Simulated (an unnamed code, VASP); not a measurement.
# One calculation of Si2W, two programs

```
W Si
1.0
    -1.60690    1.60690    3.91495
     1.60690   -1.60690    3.91495
     1.60690    1.60690   -3.91495
W Si
1 2
Direct
  0.00000 0.00000 0.00000
  0.66530 0.66530 0.00000
  0.33470 0.33470 0.00000
```

Alike in both runs: functional PBEsol; k mesh 12 × 12 × 12; occupations fermi-dirac, width 0.05 eV; no spin polarisation; Hubbard terms W d U = 6.0 eV.

|  | VASP | unnamed code |
| --- | --- | --- |
| version | VASP 6.6.1 | unnamed code |
| potentials or method | VASP PAW PBE potentials, release 64 (W_sv, Si), cutoff 520 eV | all-electron LAPW, scalar-relativistic |
| task | single point | density of states |

VASP gave:

```
gap on the k mesh at the Fermi level (eV)                     : none
pressure (GPa)                                                : 4.3
traceless stress, the component that is largest in VASP (GPa) : -0.15
rms of the force components (eV/Å)                            : 0.029
```

Task: Estimate the unnamed code's values.

Result: gap on the k mesh at the Fermi level (eV): none; pressure (GPa): -2.9; traceless stress, the component that is largest in VASP (GPa): -1.72; rms of the force components (eV/Å): 0.180.

VASP's potentials were made for PBE, not for PBEsol. The programs project onto different local orbitals, so the same U acts differently, and such runs can settle in different states. Atom by atom the forces differ by 0.151 eV/Å (rms over components). A gap of «none» marks a metal or a gap that the smearing closes. The unnamed code ran all-electron here, and VASP with PAW potentials.

Spin-orbit coupling is off throughout. Noted on the unnamed code's run: U is the effective U less J, on atomic orbitals that reach past the spheres.

Run times:

- unnamed code: 35 s of wall time on 2 threads of an Arm Neoverse V2, started by `dft run input.yaml --threads 2 --pin off --max-ram 8192MiB --backend cpu --events-out ev --progress --plain --runs-dir out`.

Each run was timed once on a host shared with other jobs, which can slow it. A time includes anything else that the run computed. The unnamed code was a development build. These times show the scale of the cost.
